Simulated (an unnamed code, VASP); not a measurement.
# FeO in VASP and in the unnamed code

The input INCAR:

```
SYSTEM = FeO
ALGO = Normal
EDIFF = 1E-7
ENCUT = 520
GGA = PE
ISIF = 2
ISMEAR = -1
ISPIN = 2
LASPH = .TRUE.
LCHARG = .TRUE.
LELF = .TRUE.
LMAXMIX = 4
LORBIT = 11
LREAL = .FALSE.
LVHAR = .TRUE.
LWAVE = .FALSE.
MAGMOM = 3 0
NBANDS = 18
NELM = 150
PREC = Accurate
SIGMA = 0.08
```

The input KPOINTS:

```
k-points
0
G
  16 16 16
  0 0 0
```

File POSCAR:

```
FeO
1.0
    0.0000000000      2.1113397685      2.1113397685
    2.1113397685      0.0000000000      2.1113397685
    2.1113397685      2.1113397685      0.0000000000
Fe O
1 1
Direct
    0.0000000000      0.0000000000      0.0000000000
    0.5000000000      0.5000000000      0.5000000000
```

Input for the unnamed code:

```yaml
crystal:
  lattice:
    - [0.0, 2.1113397685, 2.1113397685]
    - [2.1113397685, 0.0, 2.1113397685]
    - [2.1113397685, 2.1113397685, 0.0]
  atoms:
    - { symbol: Fe, position: [0.0, 0.0, 0.0], spin: 3.0 }
    - { symbol: O, position: [0.5, 0.5, 0.5] }
magnetization:
  spin_polarized: true
kpoints:
  mp_grid: { grid: [16, 16, 16] }
scf:
  occupations: { method: fermi_dirac, width: 0.08 }
hamiltonian:
  xc: pbe
  pseudopotentials: { kind: all_electron, lapw: { basis_error: 0.001 } }
output:
  forces: true
  stress: true
  eigenvalues: true
```

Change from the starting cell: volume scaled by 0.9405.

Alike in both runs: task single point; functional PBE; k mesh 16 × 16 × 16; occupations fermi-dirac, width 0.08 eV; collinear spin.

```csv
,VASP,unnamed code
version,VASP 6.6.1,unnamed code
potentials or method,"VASP PAW PBE potentials, release 64 (Fe, O), cutoff 520 eV","all-electron LAPW, scalar-relativistic"
```

|  | VASP | unnamed code | unnamed code less VASP |
| --- | --- | --- | --- |
| pressure (GPa) | 13.2 | 12.8 | -0.40 |
| net moment per atom (μB) | 1.99 | 1.99 | +0.001 |
| size of the moment on the site where the two differ most (μB) | 0.31 | 0.33 | +0.021 |

Site moments also hang on the region over which each program counts them. The unnamed code ran all-electron here, and VASP with PAW potentials.
